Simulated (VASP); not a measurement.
# Al in VASP: notebook

Runs on Al. Level: LDA. Tasks: single point.

All numbers are computed with VASP 6.6.1; they aren't measurements. Logs are shortened: lines on timing, memory, paths and dates and some standing lists are left out, and cuts for length are marked.

## 1. The cell of the first run

The cell holds a slab with vacuum, 12 atoms: a = 5.728 Å, b = 5.728 Å, c = 16.677 Å, α = 90.00°, β = 90.00°, γ = 60.00°.

## 2. Single point, LDA

Contents of INCAR:

```
ALGO     = Normal         # electronic algorithm
EDIFF    = 1E-6           # SCF threshold, eV
ENCUT    = 400            # plane-wave cutoff, eV
GGA      = CA             # functional
GGA_COMPAT= False        
ISIF     = 2              # what is computed and relaxed
ISMEAR   = -1             # smearing method
LASPH    = True           # aspherical terms in the spheres
LCHARG   = False          # write CHGCAR
LREAL    = False          # projectors in reciprocal space
LWAVE    = False          # write WAVECAR
NBANDS   = 30             # bands
NELM     = 120            # most SCF steps
NELMDL   = -8           
PREC     = Accurate       # precision mode
SIGMA    = 0.05           # smearing width, eV
```

Contents of KPOINTS:

```
k-points
0
Gamma
  3 3 1
```

Contents of POSCAR:

```
Al
1.0
    5.7275650000      0.0000000000      0.0000000000
    2.8637820000      4.9602170000      0.0000000000
    0.0000000000      0.0000000000     16.6765370000
Al
12
Direct
    0.1666684945      0.1666660955      0.0599644878
    0.6666715499      0.1666660955      0.0599644878
    0.1666709227      0.6666643818      0.0599644878
    0.6666739781      0.6666643818      0.0599644878
   -0.1034490729     -0.2179944950      0.2191761995
    0.3800924837     -0.2399290192      0.2101155654
   -0.0586411562      0.2986159678      0.2029378162
    0.4836944580      0.2400701421      0.2146908558
    0.2705411407      0.0019757200      0.3342840303
    0.7810313688     -0.0727387532      0.3678041790
    0.2938159417      0.3577262850      0.3978463874
    0.7365037294      0.4503230403      0.3848101078
```

Potentials or basis: VASP PAW LDA potentials, release 64 (Al).

Command:

```bash
cat potpaw_LDA.64/Al/POTCAR > POTCAR
mpirun -np 1 vasp_std > vasp.out
```

OUTCAR:

```text
EDIFF = 1E-6
   ENCUT = 400
   GGA = CA
   ISIF = 2
   ISMEAR = -1
   LASPH = True
   LREAL = False
   NELM = 120
   NELMDL = -8
   PREC = Accurate

 ion  position               nearest neighbor table
   1  0.167  0.167  0.060-   7 2.64   4 2.86   2 2.86   3 2.86   3 2.86   2 2.86   4 2.86   6 3.22
                             8 3.30
   2  0.667  0.167  0.060-   8 2.74   1 2.86   3 2.86   4 2.86   4 2.86   3 2.86   1 2.86   7 3.15
                             5 3.28
   3  0.167  0.667  0.060-   4 2.86   2 2.86   1 2.86   1 2.86   2 2.86   4 2.86   6 2.95   5 2.98

   4  0.667  0.667  0.060-   1 2.86   3 2.86   2 2.86   2 2.86   3 2.86   1 2.86   6 2.89   7 3.05
                             5 3.18
   5  0.897  0.782  0.219-   8 2.51  10 2.59   7 2.66   6 2.71   3 2.98   6 3.03   7 3.11   4 3.18
                             8 3.24   2 3.28
   6  0.380  0.760  0.210-   9 2.39   5 2.71   8 2.73   7 2.84   4 2.89   3 2.95   7 2.97   5 3.03
                             8 3.09   1 3.22
   7  0.941  0.299  0.203-   1 2.64   5 2.66   8 2.81   9 2.83   6 2.84   8 2.96   6 2.97   4 3.05
                             5 3.11   2 3.15  12 3.21
   8  0.484  0.240  0.215-   5 2.51   6 2.73   2 2.74   7 2.81   7 2.96   9 3.00   6 3.09  10 3.09
                            11 3.20   5 3.24   1 3.30
   9  0.271  0.002  0.334-  11 2.36   6 2.39  10 2.79   7 2.83  12 2.97   8 3.00  12 3.06  10 3.09

  10  0.781  0.927  0.368-   5 2.59  11 2.69   9 2.79  12 2.88  12 2.89   9 3.09   8 3.09  11 3.15

  11  0.294  0.358  0.398-   9 2.36  10 2.69  12 2.85  12 2.97  10 3.15   8 3.20
  12  0.737  0.450  0.385-  11 2.85  10 2.88  10 2.89   9 2.97  11 2.97   9 3.06   7 3.21

  LATTYP: Found a hexagonal cell.
 ALAT       =     5.7275649303
 C/A-ratio  =     2.9116277516

  Lattice vectors:

 A1 = (  -2.8637820000,  -4.9602170000,   0.0000000000)
 A2 = (   5.7275650000,   0.0000000000,   0.0000000000)
 A3 = (   0.0000000000,   0.0000000000,  16.6765370000)

Analysis of symmetry for initial positions (statically):
=====================================================================
 Subroutine PRICEL returns:
 Original cell was already a primitive cell.

 Routine SETGRP: Setting up the symmetry group for a
 hexagonal supercell.

 Subroutine GETGRP returns: Found  1 space group operations
 (whereof  1 operations were pure point group operations)
 out of a pool of 24 trial point group operations.
[... 122 lines left out ...]
   ISYM   =      2    0-nonsym 1-usesym 2-fastsym
   POTIM  = 0.5000    time-step for ionic-motion
   TEBEG  =    0.0;   TEEND  =   0.0 temperature during run
   PSTRESS=    0.0 pullay stress
   NELECT =      36.0000    total number of electrons
   NUPDOWN=      -1.0000    fix difference up-down
   EMIN   =  10.00;   EMAX   =-10.00  energy-range for DOS
   EFERMI =   0.00;   METHOD = LEGACY
   ISMEAR =    -1;   SIGMA  =   0.05  broadening in eV -4-tet -1-fermi 0-gaus
   EFERMI_NEDOS =   21; number of points for ismear=-14 and -15
   IALGO  =     38    algorithm
   IMIX   =      4    mixing-type and parameters
     AMIX     =   0.40;   BMIX     =  1.00
     AMIX_MAG =   1.60;   BMIX_MAG =  1.00
  volume/ion in A,a.u.               =      39.48       266.44
  Fermi-wavevector in a.u.,A,eV,Ry     =   0.693399  1.310335  6.541719  0.480803
  Thomas-Fermi vector in A             =   1.775602
   LORBIT       =      0    0 simple, 1 ext, 2 COOP (PROOUT), +10 PAW based schemes
   GGA     = CA    functional components
   LHFCALC =     F    Hartree Fock is set to
   AEXX    =    0.0000 exact exchange contribution
   IVDW    =     0    specifies the selected vdW correction
   LEPSILON=     F    determine dielectric tensor
   LRPA    =     F    only Hartree local field effects (RPA)
 non-spin polarized calculation
  energy-cutoff  :      400.00
  volume of cell :      473.78
 maximum number of plane-waves:      8623
 NGX is ok and might be reduce to    40

 number of electron      36.0000000 magnetization

 Free energy of the ion-electron system (eV)
  ---------------------------------------------------
  ext. energy  EPLUGINS =         0.00000000
  ---------------------------------------------------
  free energy    TOTEN  =       -44.71478084 eV

  energy without entropy =      -44.65388406  energy(sigma->0) =      -44.68433245

 E-fermi :   0.8748     XC(G=0):  -5.6760

 val. band max:        0.8361045762   @ k =   0.0000   0.3333   0.0000
 cond. band min:       0.9260081865   @ k =   0.3333   0.3333   0.0000
 fundamental gap:      0.0899036103
 Fermi energy:         0.8747870622

 k-point     1 :       0.0000    0.0000    0.0000
  band No.  band energies     occupation
      1      -8.9509      2.00000
      2      -7.5307      2.00000
      3      -5.6689      2.00000
      4      -3.6687      2.00000
      5      -3.3093      2.00000
      6      -3.1761      2.00000
[... 154 lines left out ...]
     29       4.6126      0.00000
     30       4.7069      0.00000

------------------------ aborting loop because EDIFF is reached ----------------------------------------

  FORCE on cell =-STRESS in cart. coord.  units (eV):
  Direction    XX          YY          ZZ          XY          YZ          ZX
  --------------------------------------------------------------------------------------
  -------------------------------------------------------------------------------------
  Total       -8.3094434     -5.1350200     -3.4169897      0.9353818      4.5663993      0.3121645
  in kB      -28.0999756    -17.3650544    -11.5552056      3.1631727     15.4421546      1.0556439
  external PRESSURE =     -19.0067452 kB  Pullay stress =       0.0000000 kB

 VOLUME and BASIS-vectors are now :
 -----------------------------------------------------------------------------
  energy-cutoff  :      400.00
  volume of cell :      473.78
      direct lattice vectors                 reciprocal lattice vectors
     5.727565000  0.000000000  0.000000000     0.174594265 -0.100802024  0.000000000
     2.863782000  4.960217000  0.000000000     0.000000000  0.201604083  0.000000000
     0.000000000  0.000000000 16.676537000     0.000000000  0.000000000  0.059964488

 POSITION                                       TOTAL-FORCE (eV/Angst)
 -----------------------------------------------------------------------------------
      1.43190      0.82670      1.00000         0.105819     -0.106476     -0.028855
      4.29570      0.82670      1.00000         0.236103     -0.007932      0.194037
      2.86380      3.30680      1.00000         0.006490      0.028094      0.512522
      5.72760      3.30680      1.00000         0.020971     -0.146209      0.523576
      7.37455      3.87892      3.65510         0.332427     -0.796243     -0.593019
      4.35368      3.77012      3.50400         0.454828     -0.798467     -1.512206
      6.24686      1.48120      3.38430        -0.426658      0.021866      0.254270
      3.45790      1.19080      3.58030        -0.834448      0.763712      0.562980
      1.55520      0.00980      5.57470        -0.957536     -0.628855      0.637909
      7.12888      4.59942      6.13370         0.279360     -0.250879      0.080149
      2.70730      1.77440      6.63470         0.766814      1.904511     -0.010718
      5.50800      2.23370      6.41730         0.015830      0.016878     -0.620645
 -----------------------------------------------------------------------------------
    total drift:                                0.000012     -0.000030      0.000095

  FREE ENERGIE OF THE ION-ELECTRON SYSTEM (eV)
  ---------------------------------------------------
  free  energy   TOTEN  =       -44.7147808425 eV

  energy  without entropy=      -44.6538840601  energy(sigma->0) =      -44.68433245
```

OSZICAR:

```text
N       E                     dE             d eps       ncg     rms          rms(c)
DAV:   1     0.671532193003E+02    0.67153E+02   -0.96245E+03   300   0.707E+02
DAV:   2    -0.410451321517E+02   -0.10820E+03   -0.10263E+03   402   0.122E+02
DAV:   3    -0.466862130618E+02   -0.56411E+01   -0.54952E+01   384   0.268E+01
[... 15 lines left out ...]
DAV:  19    -0.447145503172E+02   -0.22864E-03   -0.17570E-05   400   0.119E-02    0.613E-03
DAV:  20    -0.447147624660E+02   -0.21215E-03   -0.34320E-05   368   0.104E-02    0.177E-03
DAV:  21    -0.447147778451E+02   -0.15379E-04   -0.22823E-06   304   0.330E-03    0.102E-03
DAV:  22    -0.447147806762E+02   -0.28311E-05   -0.57607E-07   288   0.190E-03    0.210E-04
DAV:  23    -0.447147808425E+02   -0.16638E-06   -0.51770E-08   240   0.964E-04
   1 F= -.44714781E+02 E0= -.44684332E+02  d E =-.608968E-01
```

It took 1.7 min on 1 thread of Intel Xeon 8481C, shared host; peak memory 0.31 GiB.

What came out:

```yaml
Free_energy: -44.7148 eV
Largest_force: 2.053 eV/Å
Band_gap_on_the_k_mesh: zero (bands 18 and 19 overlap by 0.76 eV)
```

Forces on the atoms (eV/Å):
```
Al   0.106 -0.106 -0.029
Al   0.236 -0.008  0.194
Al   0.006  0.028  0.513
Al   0.021 -0.146  0.524
Al   0.332 -0.796 -0.593
Al   0.455 -0.798 -1.512
Al  -0.427  0.022  0.254
Al  -0.834  0.764  0.563
Al  -0.958 -0.629  0.638
Al   0.279 -0.251  0.080
Al   0.767  1.905 -0.011
Al   0.016  0.017 -0.621
```

Caveat: the k points lie up to 0.42 Å⁻¹ apart, too coarse for converged energies and pressures of a metal; the atoms stand as in a frame of molecular dynamics; there is no dipole correction, which matters where the two faces differ.

## 3. Single point, LDA

Contents of INCAR:

```
ALGO = Normal
EDIFF = 1E-6
ENCUT = 400
GGA = CA
GGA_COMPAT = False
ISIF = 2
ISMEAR = -1
LASPH = True
LCHARG = False
LREAL = False
LWAVE = False
NBANDS = 30
NELM = 120
NELMDL = -8
PREC = Accurate
SIGMA = 0.05
```

KPOINTS is that of step 2.

Contents of POSCAR:

```
Al
1.0
    5.7275650000      0.0000000000      0.0000000000
    2.8637820000      4.9602170000      0.0000000000
    0.0000000000      0.0000000000     16.6765370000
Al
12
Direct
    0.1666684945      0.1666660955      0.0599644878
    0.6666715499      0.1666660955      0.0599644878
    0.1666709227      0.6666643818      0.0599644878
    0.6666739781      0.6666643818      0.0599644878
   -0.1209976673      0.1247727670      0.2085744780
    0.3573301369      0.1248937294      0.1960179143
   -0.0813017177      0.6260814799      0.2017025477
    0.3572861572      0.6305369301      0.2223723067
    0.1992088917     -0.0640697776      0.3459890983
    0.7314813736     -0.0469334305      0.3458152013
    0.2258082030      0.4609878963      0.3451076204
    0.7653242407      0.4692939845      0.3333485843
```

Potentials or basis: VASP PAW LDA potentials, release 64 (Al).

Command:

```bash
cat potpaw_LDA.64/Al/POTCAR > POTCAR
mpirun -np 1 vasp_std > vasp.out
```

Run time: 99 s. Hardware: 1 thread of Intel Xeon (Emerald Rapids), shared host; peak memory 0.31 GiB.

It converged, with:

* Free energy: -45.9808 eV
* Largest force: 1.842 eV/Å
* Band gap on the k mesh: zero (bands 18 and 19 overlap by 0.10 eV)

Forces on the atoms (eV/Å):
```
Al  -0.380  0.201 -0.518
Al  -0.235 -0.115  0.260
Al  -0.081  0.002  0.233
Al   0.000  0.233  0.268
Al  -0.135  0.266 -0.604
Al   0.985 -0.456  0.482
Al  -0.898  0.202 -0.456
Al   1.114 -0.275 -1.441
Al   0.738  0.518  0.477
Al  -0.354  0.263  0.025
Al   0.037 -0.627  0.650
Al  -0.792 -0.214  0.625
```

Levels at points of the mesh, in eV from the Fermi level:
```tsv
k point	band 15	band 16	band 17	band 18	band 19	band 20	band 21	band 22
(0.00, 0.00, 0.00)	-2.32	-2.24	-0.49	-0.29	-0.15	-0.05	0.18	0.35
```

Caveat: the k points lie up to 0.42 Å⁻¹ apart; the atoms stand as in a frame of molecular dynamics; there is no dipole correction, which matters where the two faces differ.

## 4. Single point, LDA

Contents of INCAR:

```
ALGO = Normal ; EDIFF = 1E-6
ENCUT = 400 ; GGA_COMPAT = False
ISIF = 2 ; ISMEAR = -1
LASPH = True ; LCHARG = True
LELF = True ; LREAL = False
LVHAR = True ; LWAVE = False
NBANDS = 30 ; NELM = 120
NELMDL = -8 ; PREC = Accurate
SIGMA = 0.05
```

KPOINTS is that of step 3.

Contents of POSCAR:

```
Al
1.0
    5.7275650000      0.0000000000      0.0000000000
    2.8637820000      4.9602170000      0.0000000000
    0.0000000000      0.0000000000     16.6765370000
Al
12
Direct
    0.1666684945      0.1666660955      0.0599644878
    0.6666715499      0.1666660955      0.0599644878
    0.1666709227      0.6666643818      0.0599644878
    0.6666739781      0.6666643818      0.0599644878
   -0.0092329262     -0.3079905577      0.2315828520
    0.4804107173     -0.2591620488      0.2126400703
   -0.0242180767      0.1448122129      0.1982066181
    0.4645522966      0.2525494348      0.1952023972
    0.1380865021     -0.0505623040      0.3751078536
    0.6903187030     -0.1012455705      0.3694172237
    0.1217494026      0.4027444767      0.3683078807
    0.5649562701      0.4554034632      0.3782320034
```

Command:

```bash
cat potpaw_LDA.64/Al/POTCAR > POTCAR
mpirun -np 1 vasp_std > vasp.out
```

Run time: 97 s. Hardware: 1 thread of Intel Xeon (Emerald Rapids), shared host; peak memory 0.31 GiB.

The run converged. Its results:

* Free energy: -45.3137 eV
* Largest force: 1.459 eV/Å
* Band gap on the k mesh: zero (bands 18 and 19 overlap by 0.71 eV)

Forces in eV/Å, atoms in the order of the input:
```
Al   0.313 -0.096 -0.147
Al   0.443 -0.140 -0.738
Al   0.132  0.005  0.558
Al   0.011 -0.058  0.149
Al  -0.340 -0.204 -0.143
Al   0.133 -0.308  0.539
Al   0.216  0.948  0.599
Al  -0.768 -0.020  1.240
Al  -0.271 -0.275 -0.586
Al  -0.540  0.118 -0.444
Al   0.125  0.301 -0.354
Al   0.548 -0.271 -0.673
```

Levels at points of the mesh, in eV from the Fermi level:
```tsv
k point	band 15	band 16	band 17	band 18	band 19	band 20
(0.00, 0.00, 0.00)	-2.34	-2.03	-0.85	-0.73	-0.60	-0.44
```

Caveat: the k points lie up to 0.42 Å⁻¹ apart, too coarse for converged energies and pressures of a metal; the atoms stand as in a frame of molecular dynamics; there is no dipole correction, which matters where the two faces differ.

## 5. Overview

```csv
cell,gap on the mesh (eV),largest force (eV/Å)
"as given, atomic positions A",none,2.05
"as given, atomic positions B",none,1.84
"as given, atomic positions C",none,1.46
```

Alike in all rows: task single point; level LDA; potentials or basis VASP PAW LDA potentials, release 64 (Al); no spin polarisation; k mesh 3 × 3 × 1; cutoff (eV) 400; smearing fermi-dirac 0.05 eV.

Caveats: all runs use coarse meshes; the atoms stand as in a frame of molecular dynamics; there is no dipole correction, which matters where the two faces differ.

Absolute energies hang on the potentials; compare differences alone.

The gap in the log of VASP goes by the Fermi energy; the results here count the filled bands.